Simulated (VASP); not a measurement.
# Ca (Im-3m) in VASP: further runs

Runs on Ca. Level: r2SCAN. Tasks: single point.

Program: VASP 6.6.1. These are calculated values, not measurements. Logs are shortened: lines on timing, memory, paths and dates and some standing lists are left out, and cuts for length are marked.

## Step 1: The cell of the first run

Symmetry: Im-3m, No. 229, cubic system. The conventional cell has a = 4.468 Å, b = 4.468 Å, c = 4.468 Å, α = 90.00°, β = 90.00°, γ = 90.00°. Within 5.1 Å of Ca (site symmetry m-3m) lie 14 Ca at 3.87 to 4.47 Å.

This isn't the form of Ca at room conditions, which is fcc.

## Step 2: Single point, r2SCAN (44.59 Å³/atom)

File POSCAR:

```
Ca
1.0
   -2.2338203412      2.2338203412      2.2338203412
    2.2338203412     -2.2338203412      2.2338203412
    2.2338203412      2.2338203412     -2.2338203412
Ca
1
Direct
    0.0000000000      0.0000000000      0.0000000000
```

File INCAR.step1:

```
SYSTEM = Ca
PREC = Accurate ; ENCUT = 520
ISMEAR = 0 ; SIGMA = 0.1
LREAL = .False. ; LASPH = .True.
NELM = 60 ; NBANDS = 11
GGA = PE ; ALGO = Normal
EDIFF = 1E-4 ; LWAVE = .True.
LCHARG = .False.
```

File INCAR.step2:

```
SYSTEM = Ca
PREC = Accurate ; ENCUT = 520
EDIFF = 1E-6 ; ISMEAR = 0
SIGMA = 0.1 ; LREAL = .False.
LASPH = .True. ; NELM = 60
ALGO = Normal ; ISIF = 2
LWAVE = .False. ; LCHARG = .True.
METAGGA = R2SCAN ; LMIXTAU = .True.
LELF = .True. ; LVHAR = .True.
NBANDS = 11 ; ISTART = 1
```

File KPOINTS:

```
regular mesh
0
Gamma
  14 14 14
  0 0 0
```

Potentials or basis: VASP PAW PBE potentials, release 64 (Ca_sv).

Command:

```sh
cat potpaw_PBE.64/Ca_sv/POTCAR > POTCAR
cp INCAR.step1 INCAR
mpirun -np 1 vasp_std > vasp.out
cp INCAR.step2 INCAR
mpirun -np 1 vasp_std > vasp.out
```

OUTCAR:

```text
SYSTEM = Ca
   PREC = Accurate
   ENCUT = 520
   EDIFF = 1E-6
   ISMEAR = 0
   LREAL = .False.
   LASPH = .True.
   NELM = 60
   ISIF = 2
   METAGGA = R2SCAN
   ISTART = 1

 ion  position               nearest neighbor table
   1  0.000  0.000  0.000-

  LATTYP: Found a body centered cubic cell.
 ALAT       =     4.4676406824

  Lattice vectors:

 A1 = (  -2.2338203412,   2.2338203412,   2.2338203412)
 A2 = (   2.2338203412,  -2.2338203412,   2.2338203412)
 A3 = (   2.2338203412,   2.2338203412,  -2.2338203412)

Analysis of symmetry for initial positions (statically):
=====================================================================
 Subroutine PRICEL returns:
 Original cell was already a primitive cell.

 Routine SETGRP: Setting up the symmetry group for a
 body centered cubic supercell.

 Subroutine GETGRP returns: Found 48 space group operations
 (whereof 48 operations were pure point group operations)
 out of a pool of 48 trial point group operations.

The static configuration has the point symmetry O_h .

Analysis of symmetry for dynamics (positions and initial velocities):
=====================================================================
 Subroutine PRICEL returns:
 Original cell was already a primitive cell.

 Routine SETGRP: Setting up the symmetry group for a
 body centered cubic supercell.

 Subroutine GETGRP returns: Found 48 space group operations
 (whereof 48 operations were pure point group operations)
 out of a pool of 48 trial point group operations.

The dynamic configuration has the point symmetry O_h .

 Subroutine INISYM returns: Found 48 space group operations
 (whereof 48 operations are pure point group operations),
 and found     1 'primitive' translations

----------------------------------------------------------------------------------------

                                     Primitive cell

  volume of cell :      44.5866

  direct lattice vectors                    reciprocal lattice vectors
    -2.233820341  2.233820341  2.233820341     0.000000000  0.223831788  0.223831788
     2.233820341 -2.233820341  2.233820341     0.223831788  0.000000000  0.223831788
     2.233820341  2.233820341 -2.233820341     0.223831788  0.223831788  0.000000000

  length of vectors
     3.869090326  3.869090326  3.869090326     0.316545950  0.316545950  0.316545950

  position of ions in fractional coordinates (direct lattice)
     0.000000000  0.000000000  0.000000000

  ion indices of the primitive-cell ions
   primitive index   ion index
                 1           1

----------------------------------------------------------------------------------------

 KPOINTS: regular mesh

Automatic generation of k-mesh.
 Grid dimensions read from file:
 generate k-points for:   14   14   14

 Generating k-lattice:

  Cartesian coordinates                     Fractional coordinates (reciprocal lattice)
     0.000000000  0.015987985  0.015987985     0.071428571  0.000000000  0.000000000
     0.015987985  0.000000000  0.015987985     0.000000000  0.071428571  0.000000000
     0.015987985  0.015987985  0.000000000     0.000000000  0.000000000  0.071428571

  Length of vectors
     0.022610425  0.022610425  0.022610425

  Shift w.r.t. Gamma in fractional coordinates (k-lattice)
     0.000000000  0.000000000  0.000000000

 Subroutine IBZKPT returns following result:
 ===========================================

 Found    104 irreducible k-points:

 Following reciprocal coordinates:
            Coordinates               Weight
  0.000000  0.000000  0.000000      1.000000
  0.071429  0.000000  0.000000     12.000000
  0.142857  0.000000  0.000000     12.000000
  0.214286  0.000000  0.000000     12.000000
  0.285714  0.000000  0.000000     12.000000
  0.357143  0.000000  0.000000     12.000000
[... 16 lines left out ...]
  0.285714  0.285714  0.000000     24.000000
  0.357143  0.285714  0.000000     24.000000
 [... further k-points ...]
   k-points           NKPTS =    104   k-points in BZ     NKDIM =    104   number of bands    NBANDS=     11
   number of dos      NEDOS =    301   number of ions     NIONS =      1
   total plane-waves  NPLWV =  27000
   dimension x,y,z NGX =    30 NGY =   30 NGZ =   30
   dimension x,y,z NGXF=    60 NGYF=   60 NGZF=   60
   ions per type =               1
   NGX,Y,Z   is equivalent  to a cutoff of  12.89, 12.89, 12.89 a.u.
   NGXF,Y,Z  is equivalent  to a cutoff of  25.78, 25.78, 25.78 a.u.
 SYSTEM =  Ca
   PREC   = accura    normal or accurate (medium, high low for compatibility)
   ISTART =      1    job   : 0-new  1-cont  2-samecut
   ICHARG =      0    charge: 1-file 2-atom 10-const
   ISPIN  =      1    spin polarized calculation?
   LNONCOLLINEAR =      F non collinear calculations
   LSORBIT =      F    spin-orbit coupling
   LASPH  =      T    aspherical Exc in radial PAW
   ENCUT  =  520.0 eV  38.22 Ry    6.18 a.u.   7.19  7.19  7.19*2*pi/ulx,y,z
   NELM   =     60;   NELMIN=  2; NELMDL=  0     # of ELM steps
   EDIFF  = 0.1E-05   stopping-criterion for ELM
   LREAL  =      F    real-space projection
   EDIFFG = 0.1E-04   stopping-criterion for IOM
   NSW    =      0    number of steps for IOM
   IBRION =     -1    ionic relax: 0-MD 1-quasi-New 2-CG
   NFREE  =      0    steps in history (QN), initial steepest desc. (CG)
   ISIF   =      2    stress and relaxation
   ISYM   =      2    0-nonsym 1-usesym 2-fastsym
   POTIM  = 0.5000    time-step for ionic-motion
   TEBEG  =    0.0;   TEEND  =   0.0 temperature during run
   PSTRESS=    0.0 pullay stress
   NELECT =      10.0000    total number of electrons
   NUPDOWN=      -1.0000    fix difference up-down
   EMIN   =  10.00;   EMAX   =-10.00  energy-range for DOS
   EFERMI =   0.00;   METHOD = LEGACY
   ISMEAR =     0;   SIGMA  =   0.10  broadening in eV -4-tet -1-fermi 0-gaus
   EFERMI_NEDOS =   21; number of points for ismear=-14 and -15
   IALGO  =     38    algorithm
   IMIX   =      4    mixing-type and parameters
     AMIX     =   0.40;   BMIX     =  1.00
     AMIX_MAG =   1.60;   BMIX_MAG =  1.00
  volume/ion in A,a.u.               =      44.59       300.89
  Fermi-wavevector in a.u.,A,eV,Ry     =   0.994657  1.879629 13.460817  0.989342
  Thomas-Fermi vector in A             =   2.126623
   LORBIT       =      0    0 simple, 1 ext, 2 COOP (PROOUT), +10 PAW based schemes
   METAGGA = R2SCAN    functional components
   LHFCALC =     F    Hartree Fock is set to
   AEXX    =    0.0000 exact exchange contribution
   IVDW    =     0    specifies the selected vdW correction
   LEPSILON=     F    determine dielectric tensor
   LRPA    =     F    only Hartree local field effects (RPA)
 non-spin polarized calculation
 Gauss-broadening in eV      SIGMA  =   0.10
  energy-cutoff  :      520.00
  volume of cell :       44.59
 maximum number of plane-waves:      1264
 NGX is ok and might be reduce to    30

 number of electron      10.0000002 magnetization

 Free energy of the ion-electron system (eV)
  ---------------------------------------------------
  ext. energy  EPLUGINS =         0.00000000
  ---------------------------------------------------
  free energy    TOTEN  =        -7.01808720 eV

  energy without entropy =       -7.01064694  energy(sigma->0) =       -7.01436707

 E-fermi :   1.8277     XC(G=0):  -8.0413

 val. band max:        1.8212708267   @ k =  -0.4286  -0.4286   0.1429
 cond. band min:       1.8352282866   @ k =   0.3571   0.2143   0.0714
 fundamental gap:      0.0139574599
 Fermi energy:         1.8276506804

 k-point     1 :       0.0000    0.0000    0.0000
  band No.  band energies     occupation
      1     -42.1409      2.00000
      2     -22.1723      2.00000
      3     -22.1722      2.00000
      4     -22.1722      2.00000
      5      -2.3995      2.00000
      6       4.4122      0.00000
      7       4.4122      0.00000
      8       4.4122      0.00000
      9       5.4519      0.00000
     10       5.4519      0.00000
     11      12.3303      0.00000

 k-point     2 :       0.0714    0.0000    0.0000
  band No.  band energies     occupation
      1     -42.1403      2.00000
      2     -22.1784      2.00000
      3     -22.1743      2.00000
      4     -22.1722      2.00000
      5      -2.3059      2.00000
      6       4.3519      0.00000
      7       4.3730      0.00000
      8       4.4804      0.00000
      9       5.3806      0.00000
     10       5.4527      0.00000
     11      12.1809      0.00000

 k-point     3 :       0.1429    0.0000    0.0000
  band No.  band energies     occupation
      1     -42.1386      2.00000
      2     -22.1954      2.00000
      3     -22.1799      2.00000
      4     -22.1722      2.00000
      5      -2.0294      2.00000
      6       4.1910      0.00000
      7       4.1987      0.00000
      8       4.6814      0.00000
      9       5.2646      0.00000
     10       5.4607      0.00000
     11      11.5514      0.00000

 k-point     4 :       0.2143    0.0000    0.0000
  band No.  band energies     occupation
      1     -42.1362      2.00000
      2     -22.2198      2.00000
      3     -22.1881      2.00000
      4     -22.1721      2.00000
      5      -1.5829      2.00000
      6       3.8263      0.00000
      7       3.9761      0.00000
      8       5.0028      0.00000
      9       5.2456      0.00000
     10       5.4884      0.00000
     11      10.4437      0.00000
[... 239 lines left out ...]
 k-point    22 :       0.3571    0.2143    0.0000
  band No.  band energies     occupation
      1     -42.1278      2.00000
      2     -22.2759      2.00000
      3     -22.2300      2.00000
      4     -22.1847      2.00000
      5       1.3033      2.00000
      6       2.0003      0.01463
      7       3.0151      0.00000
      8       5.3435      0.00000
      9       5.6899      0.00000
     10       6.7612      0.00000
     11       7.0361      0.00000

 k-point    23 :       0.2857    0.2857    0.0000
  band No.  band energies     occupation
      1     -42.1277      2.00000
      2     -22.2693      2.00000
      3     -22.2368      2.00000
      4     -22.1864      2.00000
      5       1.2718      2.00000
      6       2.2921      0.00000
      7       2.7911      0.00000
      8       5.4260      0.00000
      9       5.6220      0.00000
     10       6.8495      0.00000
     11       6.9507      0.00000

 k-point    24 :       0.3571    0.2857    0.0000
  band No.  band energies     occupation
      1     -42.1273      2.00000
      2     -22.2645      2.00000
      3     -22.2459      2.00000
      4     -22.1871      2.00000
      5       1.8952      0.33964
      6       1.9029      0.28743
      7       2.6015      0.00000
      8       5.4805      0.00000
      9       5.6318      0.00000
     10       6.6813      0.00000
     11       7.1395      0.00000

 [... further k-points ...]
[... 5 lines left out ...]
  --------------------------------------------------------------------------------------
  -------------------------------------------------------------------------------------
  Total       -0.1238360     -0.1238360     -0.1238360      0.0000000     -0.0000000      0.0000000
  in kB       -4.4499271     -4.4499271     -4.4499271      0.0000000     -0.0000000      0.0000000
  external PRESSURE =      -4.4499271 kB  Pullay stress =       0.0000000 kB

 VOLUME and BASIS-vectors are now :
 -----------------------------------------------------------------------------
  energy-cutoff  :      520.00
  volume of cell :       44.59
      direct lattice vectors                 reciprocal lattice vectors
    -2.233820341  2.233820341  2.233820341     0.000000000  0.223831788  0.223831788
     2.233820341 -2.233820341  2.233820341     0.223831788  0.000000000  0.223831788
     2.233820341  2.233820341 -2.233820341     0.223831788  0.223831788  0.000000000

 POSITION                                       TOTAL-FORCE (eV/Angst)
 -----------------------------------------------------------------------------------
      0.00000      0.00000      0.00000        -0.000000      0.000000     -0.000000
 -----------------------------------------------------------------------------------
    total drift:                               -0.000000     -0.000000      0.000000

  FREE ENERGIE OF THE ION-ELECTRON SYSTEM (eV)
  ---------------------------------------------------
  free  energy   TOTEN  =        -7.0180871990 eV

  energy  without entropy=       -7.0106469440  energy(sigma->0) =       -7.01436707
```

It took 2.6 min on 1 thread of Oxide Virtual Turin-like, shared host; peak memory 0.17 GiB.

What came out:

| Property | Result |
| --- | --- |
| Free energy | -7.0181 eV |
| Pressure | -0.4 GPa |
| Band gap on the k mesh | zero (bands 5 and 6 overlap by 0.43 eV) |

Caveat: the PAW data sets were made with another functional, which shifts forces and pressure a little.

## Step 3: Single point, r2SCAN (45.89 Å³/atom)

This run uses another cell than the first one, of 45.89 Å³/atom.

File POSCAR:

```
Ca
1.0
   -2.2553007007      2.2553007007      2.2553007007
    2.2553007007     -2.2553007007      2.2553007007
    2.2553007007      2.2553007007     -2.2553007007
Ca
1
Direct
    0.0000000000      0.0000000000      0.0000000000
```

File INCAR.step1:

```
SYSTEM = Ca
PREC = Accurate
ENCUT = 520
ISMEAR = 0
SIGMA = 0.1
LREAL = .FALSE.
LASPH = .TRUE.
NELM = 100
NBANDS = 11
GGA = PE
ALGO = Normal
EDIFF = 1E-4
LWAVE = .TRUE.
LCHARG = .FALSE.
```

File INCAR.step2:

```
SYSTEM = Ca
PREC = Accurate
ENCUT = 520
EDIFF = 1E-6
ISMEAR = 0
SIGMA = 0.1
LREAL = .FALSE.
LASPH = .TRUE.
NELM = 100
ALGO = Normal
ISIF = 2
LWAVE = .FALSE.
LCHARG = .FALSE.
METAGGA = R2SCAN
LMIXTAU = .TRUE.
NBANDS = 11
ISTART = 1
```

File KPOINTS:

```
Automatic mesh
0
G
  14 14 14
  0 0 0
```

Potentials or basis: VASP PAW PBE potentials, release 64 (Ca_sv).

Command:

```sh
cat potpaw_PBE.64/Ca_sv/POTCAR > POTCAR
cp INCAR.step1 INCAR
mpirun -np 1 vasp_std > vasp.out
cp INCAR.step2 INCAR
mpirun -np 1 vasp_std > vasp.out
```

Wall time 3.2 min (1 thread of Oxide Virtual Turin-like, shared host); peak memory 0.17 GiB.

It converged, with:

```
Free energy            : -7.0131 eV
Pressure               : -0.9 GPa
Band gap on the k mesh : zero (bands 5 and 6 overlap by 0.44 eV)
```

Levels at points of the mesh, in eV from the Fermi level:
```csv
k point,band 1,band 2,band 3,band 4,band 5,band 6,band 7,band 8,band 9,band 10
"(0.00, 0.00, 0.00)",-44.04,-24.07,-24.07,-24.07,-4.17,2.54,2.54,2.54,3.55,3.55
"(0.50, 0.00, 0.00)",-44.03,-24.18,-24.11,-24.07,-0.81,-0.20,1.58,3.46,3.82,4.52
"(0.50, 0.50, 0.50)",-44.02,-24.15,-24.15,-24.15,0.23,0.23,3.85,3.85,3.85,4.32
```

Caveat: the PAW data sets were made with another functional, which shifts forces and pressure a little.
